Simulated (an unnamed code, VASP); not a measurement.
One calculation of Be2Pt, two programs

```
Be Pt
1.0
     3.87460    0.00000    0.00000
     0.00000    3.87460    0.00000
     0.00000    0.00000    2.64740
Be Pt
2 1
Direct
  0.50000 0.00000 0.00000
  0.00000 0.50000 0.00000
  0.00000 0.00000 0.50000
```

Alike in both runs: functional PBE; k mesh 12 × 12 × 18; occupations gaussian, width 0.1 eV; no spin polarisation.

The unnamed code relaxed the structure, and its values are those at the end. VASP's run is a single point on that final structure, the one shown.

```csv
,VASP,unnamed code
version,VASP 6.6.1,unnamed code
potentials or method,"VASP PAW PBE potentials, release 64 (Be, Pt)","scalar-relativistic, plane waves, PAW"
plane-wave cutoff (eV),600,420
valence electrons in the cell,14,22
```

VASP gave:

| Quantity | Value |
| --- | --- |
| gap on the k mesh at the Fermi level (eV) | none |
| pressure (GPa) | -0.1 |

**Question.** What did the unnamed code give for the same quantities?

**Answer.** gap on the k mesh at the Fermi level (eV): none; pressure (GPa): 0.0.

A gap of «none» marks a metal or a gap that the smearing closes. VASP's potentials hold 14 valence electrons a cell and the unnamed code's 22, so a difference there can come from the potentials and not from the codes.

Neither program's run includes spin-orbit coupling.

Run times:

- unnamed code: 23 s of wall time on 1 thread of an Intel Xeon Platinum 8488C (Sapphire Rapids), started by `dft run input.yaml --threads 1 --pin off --max-ram 2560MiB --backend cpu --events-out ev --progress --plain --runs-dir out`.

Each run was timed once on a shared host, so it is rough. The unnamed code's time covers its whole relaxation, of 3 steps. The unnamed code was a development build.
